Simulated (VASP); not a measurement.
# Au (R-3m) in VASP: further runs

Runs on Au. Level: r2SCAN. Tasks: single point.

Program: VASP 6.6.1. These are calculated values, not measurements. Logs are shortened: lines on timing, memory, paths and dates and some standing lists are left out, and cuts for length are marked.

## 1. The cell of the first run

The structure is trigonal, space group R-3m (No. 166). The conventional cell has a = 4.802 Å, b = 4.802 Å, c = 2.735 Å, α = 90.00°, β = 90.00°, γ = 120.00°. Within 3.6 Å of Au (site symmetry -3m) lie 14 Au at 2.73 to 3.32 Å.

## 2. Single point, r2SCAN

File POSCAR:

```
Au
1.0
   -1.7374639859      1.6582311006      1.6582311006
    1.6582311006     -1.7374639859      1.6582311006
    1.6582311006      1.6582311006     -1.7374639859
Au
1
Direct
    0.0000000000      0.0000000000      0.0000000000
```

File INCAR.step1:

```
SYSTEM = Au
  PREC = Accurate
  ENCUT = 520
  ISMEAR = 0
  SIGMA = 0.15
  LREAL = .False.
  LASPH = .True.
  NELM = 100
  NBANDS = 12
  GGA = PE
  ALGO = Normal
  EDIFF = 1E-4
  LWAVE = .True.
  LCHARG = .False.
```

File INCAR.step2:

```
SYSTEM = Au
  PREC = Accurate
  ENCUT = 520
  EDIFF = 1E-6
  ISMEAR = 0
  SIGMA = 0.15
  LREAL = .False.
  LASPH = .True.
  NELM = 100
  ALGO = Normal
  ISIF = 2
  LWAVE = .False.
  LCHARG = .True.
  METAGGA = R2SCAN
  LMIXTAU = .True.
  LELF = .True.
  LVHAR = .True.
  NBANDS = 12
  ISTART = 1
```

File KPOINTS:

```
regular mesh
0
Gamma
  22 22 22
  0 0 0
```

Potentials or basis: VASP PAW PBE potentials, release 64 (Au).

On the command line:

```sh
$ cat potpaw_PBE.64/Au/POTCAR > POTCAR
$ cp INCAR.step1 INCAR
$ mpirun -np 1 vasp_std > vasp.out
$ cp INCAR.step2 INCAR
$ mpirun -np 1 vasp_std > vasp.out
```

OUTCAR:

```text
SYSTEM = Au
   PREC = Accurate
   ENCUT = 520
   EDIFF = 1E-6
   ISMEAR = 0
   LREAL = .False.
   LASPH = .True.
   NELM = 100
   ISIF = 2
   METAGGA = R2SCAN
   ISTART = 1

 ion  position               nearest neighbor table
   1  0.000  0.000  0.000-

  LATTYP: Found a trigonal (rhomboedric) cell.
 ALAT       =     2.9186027253
 COS(alpha) =    -0.3536531715

  Lattice vectors:

 A1 = (  -1.7374639859,   1.6582311006,   1.6582311006)
 A2 = (   1.6582311006,  -1.7374639859,   1.6582311006)
 A3 = (   1.6582311006,   1.6582311006,  -1.7374639859)

Analysis of symmetry for initial positions (statically):
=====================================================================
 Subroutine PRICEL returns:
 Original cell was already a primitive cell.

 Routine SETGRP: Setting up the symmetry group for a
 trigonal (rhombohedral) supercell.

 Subroutine GETGRP returns: Found 12 space group operations
 (whereof 12 operations were pure point group operations)
 out of a pool of 12 trial point group operations.

The static configuration has the point symmetry D_3d.

Analysis of symmetry for dynamics (positions and initial velocities):
=====================================================================
 Subroutine PRICEL returns:
 Original cell was already a primitive cell.

 Routine SETGRP: Setting up the symmetry group for a
 trigonal (rhombohedral) supercell.

 Subroutine GETGRP returns: Found 12 space group operations
 (whereof 12 operations were pure point group operations)
 out of a pool of 12 trial point group operations.

The dynamic configuration has the point symmetry D_3d.

 Subroutine INISYM returns: Found 12 space group operations
 (whereof 12 operations are pure point group operations),
 and found     1 'primitive' translations

----------------------------------------------------------------------------------------

                                     Primitive cell

  volume of cell :      18.2070

  direct lattice vectors                    reciprocal lattice vectors
    -1.737463986  1.658231101  1.658231101     0.014777302  0.309267818  0.309267818
     1.658231101 -1.737463986  1.658231101     0.309267818  0.014777302  0.309267818
     1.658231101  1.658231101 -1.737463986     0.309267818  0.309267818  0.014777302

  length of vectors
     2.918602725  2.918602725  2.918602725     0.437620310  0.437620310  0.437620310

  position of ions in fractional coordinates (direct lattice)
     0.000000000  0.000000000  0.000000000

  ion indices of the primitive-cell ions
   primitive index   ion index
                 1           1

----------------------------------------------------------------------------------------

 KPOINTS: regular mesh

Automatic generation of k-mesh.
 Grid dimensions read from file:
 generate k-points for:   22   22   22

 Generating k-lattice:

  Cartesian coordinates                     Fractional coordinates (reciprocal lattice)
     0.000671696  0.014057628  0.014057628     0.045454545  0.000000000  0.000000000
     0.014057628  0.000671696  0.014057628     0.000000000  0.045454545  0.000000000
     0.014057628  0.014057628  0.000671696     0.000000000  0.000000000  0.045454545

  Length of vectors
     0.019891832  0.019891832  0.019891832

  Shift w.r.t. Gamma in fractional coordinates (k-lattice)
     0.000000000  0.000000000  0.000000000

 Subroutine IBZKPT returns following result:
 ===========================================

 Found   1024 irreducible k-points:

 Following reciprocal coordinates:
            Coordinates               Weight
  0.000000  0.000000  0.000000      1.000000
  0.045455  0.000000  0.000000      6.000000
  0.090909  0.000000  0.000000      6.000000
  0.136364  0.000000  0.000000      6.000000
  0.181818 -0.000000 -0.000000      6.000000
  0.227273  0.000000  0.000000      6.000000
[... 16 lines left out ...]
  0.500000  0.045455 -0.000000     12.000000
 -0.454545  0.045455  0.000000     12.000000
 [... further k-points ...]
   k-points           NKPTS =   1024   k-points in BZ     NKDIM =   1024   number of bands    NBANDS=     12
   number of dos      NEDOS =    301   number of ions     NIONS =      1
   total plane-waves  NPLWV =  13824
   dimension x,y,z NGX =    24 NGY =   24 NGZ =   24
   dimension x,y,z NGXF=    48 NGYF=   48 NGZF=   48
   ions per type =               1
   NGX,Y,Z   is equivalent  to a cutoff of  13.67, 13.67, 13.67 a.u.
   NGXF,Y,Z  is equivalent  to a cutoff of  27.34, 27.34, 27.34 a.u.
 SYSTEM =  Au
   PREC   = accura    normal or accurate (medium, high low for compatibility)
   ISTART =      1    job   : 0-new  1-cont  2-samecut
   ICHARG =      0    charge: 1-file 2-atom 10-const
   ISPIN  =      1    spin polarized calculation?
   LNONCOLLINEAR =      F non collinear calculations
   LSORBIT =      F    spin-orbit coupling
   LASPH  =      T    aspherical Exc in radial PAW
   ENCUT  =  520.0 eV  38.22 Ry    6.18 a.u.   5.43  5.43  5.43*2*pi/ulx,y,z
   NELM   =    100;   NELMIN=  2; NELMDL=  0     # of ELM steps
   EDIFF  = 0.1E-05   stopping-criterion for ELM
   LREAL  =      F    real-space projection
[... 7 lines left out ...]
   TEBEG  =    0.0;   TEEND  =   0.0 temperature during run
   PSTRESS=    0.0 pullay stress
   NELECT =      11.0000    total number of electrons
   NUPDOWN=      -1.0000    fix difference up-down
   EMIN   =  10.00;   EMAX   =-10.00  energy-range for DOS
   EFERMI =   0.00;   METHOD = LEGACY
   ISMEAR =     0;   SIGMA  =   0.15  broadening in eV -4-tet -1-fermi 0-gaus
   EFERMI_NEDOS =   21; number of points for ismear=-14 and -15
   IALGO  =     38    algorithm
   IMIX   =      4    mixing-type and parameters
     AMIX     =   0.40;   BMIX     =  1.00
     AMIX_MAG =   1.60;   BMIX_MAG =  1.00
  volume/ion in A,a.u.               =      18.21       122.87
  Fermi-wavevector in a.u.,A,eV,Ry     =   1.383968  2.615320 26.060157  1.915367
  Thomas-Fermi vector in A             =   2.508516
   LORBIT       =      0    0 simple, 1 ext, 2 COOP (PROOUT), +10 PAW based schemes
   METAGGA = R2SCAN    functional components
   LHFCALC =     F    Hartree Fock is set to
   AEXX    =    0.0000 exact exchange contribution
   IVDW    =     0    specifies the selected vdW correction
   LEPSILON=     F    determine dielectric tensor
   LRPA    =     F    only Hartree local field effects (RPA)
 non-spin polarized calculation
 Gauss-broadening in eV      SIGMA  =   0.15
  energy-cutoff  :      520.00
  volume of cell :       18.21
 maximum number of plane-waves:       501
 NGX is ok and might be reduce to    24

 number of electron      11.0000002 magnetization

 Free energy of the ion-electron system (eV)
  ---------------------------------------------------
  ext. energy  EPLUGINS =         0.00000000
  ---------------------------------------------------
  free energy    TOTEN  =       -50.54354457 eV

  energy without entropy =      -50.53949077  energy(sigma->0) =      -50.54151767

 E-fermi :   8.2740     XC(G=0): -13.1490

 val. band max:        8.2635688682   @ k =   0.5000   0.4091  -0.0000
 cond. band min:       8.2751358184   @ k =   0.5000   0.2273   0.0909
 fundamental gap:      0.0115669502
 Fermi energy:         8.2740062895

 k-point     1 :       0.0000    0.0000    0.0000
  band No.  band energies     occupation
      1      -1.1036      2.00000
      2       2.9319      2.00000
      3       3.7054      2.00000
      4       3.7054      2.00000
      5       5.3372      2.00000
      6       5.3372      2.00000
      7      24.8680      0.00000
      8      25.8842      0.00000
      9      25.8842      0.00000
     10      31.8331      0.00000
     11      31.8331      0.00000
     12      33.6018      0.00000

 k-point     2 :       0.0455    0.0000    0.0000
  band No.  band energies     occupation
      1      -1.0225      2.00000
      2       2.9775      2.00000
      3       3.6831      2.00000
      4       3.7277      2.00000
      5       5.2954      2.00000
      6       5.3296      2.00000
      7      24.9165      0.00000
      8      25.9053      0.00000
      9      25.9856      0.00000
     10      30.9794      0.00000
     11      31.2228      0.00000
     12      33.0547      0.00000

 k-point     3 :       0.0909    0.0000    0.0000
  band No.  band energies     occupation
      1      -0.7832      2.00000
      2       3.1053      2.00000
      3       3.6178      2.00000
      4       3.7989      2.00000
      5       5.1823      2.00000
      6       5.3092      2.00000
      7      25.0265      0.00000
      8      25.9000      0.00000
      9      26.2760      0.00000
     10      29.7839      0.00000
     11      29.7911      0.00000
     12      32.1187      0.00000

 k-point     4 :       0.1364    0.0000    0.0000
  band No.  band energies     occupation
      1      -0.3993      2.00000
      2       3.2845      2.00000
      3       3.5145      2.00000
      4       3.9384      2.00000
      5       5.0329      2.00000
      6       5.2820      2.00000
      7      25.0592      0.00000
      8      25.5461      0.00000
      9      26.7054      0.00000
     10      28.3361      0.00000
     11      28.9198      0.00000
     12      30.9777      0.00000

 k-point     5 :       0.1818   -0.0000   -0.0000
  band No.  band energies     occupation
      1       0.0988      2.00000
      2       3.3814      2.00000
      3       3.4653      2.00000
      4       4.1847      2.00000
      5       4.8978      2.00000
      6       5.2551      2.00000
      7      24.2796      0.00000
      8      24.7668      0.00000
      9      27.1875      0.00000
     10      27.5572      0.00000
     11      28.7554      0.00000
     12      29.8267      0.00000
[... 228 lines left out ...]
      1       1.4968      2.00000
      2       2.6691      2.00000
      3       4.9559      2.00000
      4       5.1933      2.00000
      5       6.2555      2.00000
      6       7.8086      1.99999
      7      13.6006      0.00000
      8      21.2651      0.00000
      9      22.1895      0.00000
     10      29.7548      0.00000
     11      30.1185      0.00000
     12      31.4800      0.00000

 k-point    22 :       0.4545    0.0455   -0.0000
  band No.  band energies     occupation
      1       1.4660      2.00000
      2       2.6305      2.00000
      3       5.0173      2.00000
      4       5.1903      2.00000
      5       6.5763      2.00000
      6       8.6024      0.00196
      7      12.3946      0.00000
      8      21.0531      0.00000
      9      21.7997      0.00000
     10      29.9920      0.00000
     11      30.3223      0.00000
     12      31.2066      0.00000

 k-point    23 :       0.5000    0.0455   -0.0000
  band No.  band energies     occupation
      1       1.4654      2.00000
      2       2.6335      2.00000
      3       5.0185      2.00000
      4       5.1949      2.00000
      5       6.6301      2.00000
      6       8.4324      0.13524
      7      12.4933      0.00000
      8      21.0364      0.00000
      9      21.7848      0.00000
     10      30.0493      0.00000
     11      30.3578      0.00000
     12      31.2135      0.00000

 k-point    24 :      -0.4545    0.0455    0.0000
  band No.  band energies     occupation
      1       1.4939      2.00000
      2       2.6772      2.00000
      3       4.9645      2.00000
      4       5.2059      2.00000
      5       6.4082      2.00000
      6       7.4445      2.00000
      7      13.7598      0.00000
      8      21.2166      0.00000
      9      22.1288      0.00000
     10      29.9109      0.00000
     11      30.2534      0.00000
     12      31.4927      0.00000

 [... further k-points ...]

------------------------ aborting loop because EDIFF is reached ----------------------------------------

  FORCE on cell =-STRESS in cart. coord.  units (eV):
  Direction    XX          YY          ZZ          XY          YZ          ZX
  --------------------------------------------------------------------------------------
  -------------------------------------------------------------------------------------
  Total       -0.3511726     -0.3511726     -0.3511726      0.3836161      0.3836161      0.3836161
  in kB      -30.9024025    -30.9024025    -30.9024025     33.7573569     33.7573569     33.7573569
  external PRESSURE =     -30.9024025 kB  Pullay stress =       0.0000000 kB

 VOLUME and BASIS-vectors are now :
 -----------------------------------------------------------------------------
  energy-cutoff  :      520.00
  volume of cell :       18.21
      direct lattice vectors                 reciprocal lattice vectors
    -1.737463986  1.658231101  1.658231101     0.014777302  0.309267818  0.309267818
     1.658231101 -1.737463986  1.658231101     0.309267818  0.014777302  0.309267818
     1.658231101  1.658231101 -1.737463986     0.309267818  0.309267818  0.014777302

 POSITION                                       TOTAL-FORCE (eV/Angst)
 -----------------------------------------------------------------------------------
      0.00000      0.00000      0.00000         0.000000     -0.000000     -0.000000
 -----------------------------------------------------------------------------------
    total drift:                               -0.000000      0.000000      0.000000

  FREE ENERGIE OF THE ION-ELECTRON SYSTEM (eV)
  ---------------------------------------------------
  free  energy   TOTEN  =       -50.5435445693 eV

  energy  without entropy=      -50.5394907660  energy(sigma->0) =      -50.54151767
```

Wall time 6.3 min (1 thread of Intel Xeon 8259CL, shared host); peak memory 0.33 GiB.

What came out:

- Free energy: -50.5435 eV
- Pressure: -3.1 GPa
- Band gap on the k mesh: zero (an odd number of electrons rules out a gap without spin polarisation)

Caveat: the cell stands under tension; the PAW data sets were made with another functional, which shifts forces and pressure a little; spin-orbit coupling is left out, which moves the levels of the heavy elements.

## 3. Single point, r2SCAN

File POSCAR:

```
Au
1.0
   -1.5722201270      1.6583691750      1.6583691750
    1.6583691750     -1.5722201270      1.6583691750
    1.6583691750      1.6583691750     -1.5722201270
Au
1
Direct
    0.0000000000      0.0000000000      0.0000000000
```

File INCAR.step1:

```
PREC = Accurate ; ENCUT = 520
ISMEAR = 0 ; SIGMA = 0.15
LREAL = False ; LASPH = True
NELM = 100 ; NBANDS = 12
GGA = PE ; ALGO = Normal
EDIFF = 1E-4 ; LWAVE = True
LCHARG = False
```

File INCAR.step2:

```
PREC = Accurate ; ENCUT = 520
EDIFF = 1E-6 ; ISMEAR = 0
SIGMA = 0.15 ; LREAL = False
LASPH = True ; NELM = 100
ALGO = Normal ; ISIF = 2
LWAVE = False ; LCHARG = True
METAGGA = R2SCAN ; LMIXTAU = True
LELF = True ; LVHAR = True
NBANDS = 12 ; ISTART = 1
```

File KPOINTS:

```
regular mesh
0
Gamma
  22 22 22
```

Potentials or basis: VASP PAW PBE potentials, release 64 (Au).

On the command line:

```sh
$ cat potpaw_PBE.64/Au/POTCAR > POTCAR
$ cp INCAR.step1 INCAR
$ mpirun -np 1 vasp_std > vasp.out
$ cp INCAR.step2 INCAR
$ mpirun -np 1 vasp_std > vasp.out
```

Wall time 6.8 min (1 thread of Intel Xeon 8259CL, shared host); peak memory 0.33 GiB.

The run converged. Its results:

```yaml
Free_energy: -50.5571 eV
Pressure: -3.3 GPa
Band_gap_on_the_k_mesh: zero (an odd number of electrons rules out a gap without spin polarisation)
```

Stress tensor (GPa, compression positive):
```
-3.31 -1.34 -1.34
-1.34 -3.31 -1.34
-1.34 -1.34 -3.31
```

Levels at points of the mesh, in eV from the Fermi level:
| k point | band 1 | band 2 | band 3 | band 4 | band 5 | band 6 | band 7 | band 8 | band 9 | band 10 |
| --- | --- | --- | --- | --- | --- | --- | --- | --- | --- | --- |
| (0.00, 0.00, 0.00) | -9.37 | -5.10 | -5.10 | -4.24 | -2.94 | -2.94 | 16.85 | 16.85 | 18.29 | 22.45 |
| (0.50, 0.00, 0.00) | -7.01 | -5.92 | -3.01 | -2.71 | -1.77 | -0.43 | 2.85 | 13.37 | 14.52 | 22.03 |
| (0.50, 0.50, 0.00) | -6.87 | -5.70 | -3.19 | -3.00 | -1.40 | 0.14 | 3.91 | 11.84 | 14.62 | 20.49 |
| (0.50, 0.50, 0.50) | -6.54 | -6.54 | -2.43 | -1.66 | -1.66 | 6.53 | 6.53 | 6.83 | 9.47 | 16.05 |

Caveat: the cell stands under tension; the PAW data sets were made with another functional, which shifts forces and pressure a little; spin-orbit coupling is left out, which moves the levels of the heavy elements.
